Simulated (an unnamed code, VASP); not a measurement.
**Ru in VASP and in the unnamed code**

```
CELL_PARAMETERS angstrom
3.96298 0.00000 0.00000
-1.98149 3.43205 0.00000
0.00000 0.00000 5.48088
ATOMIC_POSITIONS crystal
Ru 0.33333 0.66667 0.04070
Ru 0.66667 0.33333 0.54070
Ru 0.33333 0.66667 0.45930
Ru 0.66667 0.33333 0.95930
```

Alike in both runs: task relaxation of cell and atoms; functional LDA; k mesh 12 × 12 × 8; occupations gaussian, width 0.1 eV; no spin polarisation.

|  | VASP | unnamed code |
| --- | --- | --- |
| version | VASP 6.6.1 | unnamed code |
| potentials or method | VASP PAW LDA potentials, release 64 (Ru_pv) | scalar-relativistic, plane waves, PAW |
| plane-wave cutoff (eV) | 600 | 420 |
| valence electrons in the cell | 56 | 64 |

The unnamed code gave:

```
gap on the k mesh at the Fermi level, each at its own relaxed structure (eV)  : none
relaxed volume (Å³/atom)                                                      : 18.57
relaxed length of the cell vector where the two differ most in proportion (Å) : 3.971
```

Task: Estimate VASP's values.

Result: gap on the k mesh at the Fermi level, each at its own relaxed structure (eV): none; relaxed volume (Å³/atom): 18.63; relaxed length of the cell vector where the two differ most in proportion (Å): 3.978.

LDA's correlation is that of Perdew and Zunger in VASP and of Perdew and Wang (1992) in the unnamed code. A gap of «none» marks a metal or a gap that the smearing closes. VASP's potentials hold 56 valence electrons a cell and the unnamed code's 64, so a difference there can come from the potentials and not from the codes.

Time and hardware:

- unnamed code: 109 s of wall time on 1 thread of an Intel Xeon at 2.5 GHz (Skylake/Cascade Lake), started by `dft run input.yaml --threads 1 --pin off --max-ram 2560MiB --backend cpu --events-out ev --progress --plain --runs-dir out`.

Each run was timed once on a host shared with other jobs, which can slow it. The unnamed code's time covers its whole relaxation, of 5 steps. The unnamed code was a development build.
